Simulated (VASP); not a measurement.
Wanted: the native input for a VASP 6.6.1 run.

- Task: single point
- Functional: PBEsol
- Potentials or basis: VASP PAW PBE potentials, release 64 (Ru_pv, Si)
- Cutoff: 500 eV
- k mesh: 9 × 9 × 9
- Occupations: fermi-dirac, width 0.05 eV
- Spin: no spin polarisation
- Dipole correction: no
- Further INCAR settings: ALGO = Normal; EDIFF = 1e-06; NBANDS = 16

The structure of SiRu lies in POSCAR:

```
SiRu
1.0
    2.9733174935      0.0000000000      0.0000000000
    0.0000000000      2.9733174935      0.0000000000
    0.0000000000      0.0000000000      2.9733174935
Ru Si
1 1
Direct
    0.0000000000      0.0000000000      0.0000000000
    0.5000000000      0.5000000000      0.5000000000
```

The input as run:

INCAR

```
PREC     = Accurate       # precision mode
ENCUT    = 500            # plane-wave cutoff, eV
EDIFF    = 1E-6           # SCF threshold, eV
ISMEAR   = -1             # smearing method
SIGMA    = 0.05           # smearing width, eV
LREAL    = F              # projectors in reciprocal space
LASPH    = T              # aspherical terms in the spheres
NELM     = 120            # most SCF steps
ALGO     = Normal         # electronic algorithm
ISIF     = 2              # what is computed and relaxed
LWAVE    = F              # write WAVECAR
LCHARG   = F              # write CHGCAR
GGA      = PS             # functional
NBANDS   = 16             # bands
GGA_COMPAT= F
```

KPOINTS

```
Automatic mesh
0
Gamma
  9 9 9
```

Potentials or basis: VASP PAW PBE potentials, release 64 (Ru_pv, Si).

Launch:

```bash
$ cat potpaw_PBE.64/Ru_pv/POTCAR potpaw_PBE.64/Si/POTCAR > POTCAR
$ mpirun -np 1 vasp_std > vasp.out
```

It gave:

The pressure is -15.2 GPa and the band gap on the k mesh is zero (bands 9 and 10 overlap by 0.27 eV).

Caveat: the cell stands under tension; the PAW data sets were made with another functional, which shifts forces and pressure a little.

Wall time 8.8 s on 1 thread of AMD EPYC 7R13 Processor (Zen 3), on a shared host, peak memory 0.11 GiB.
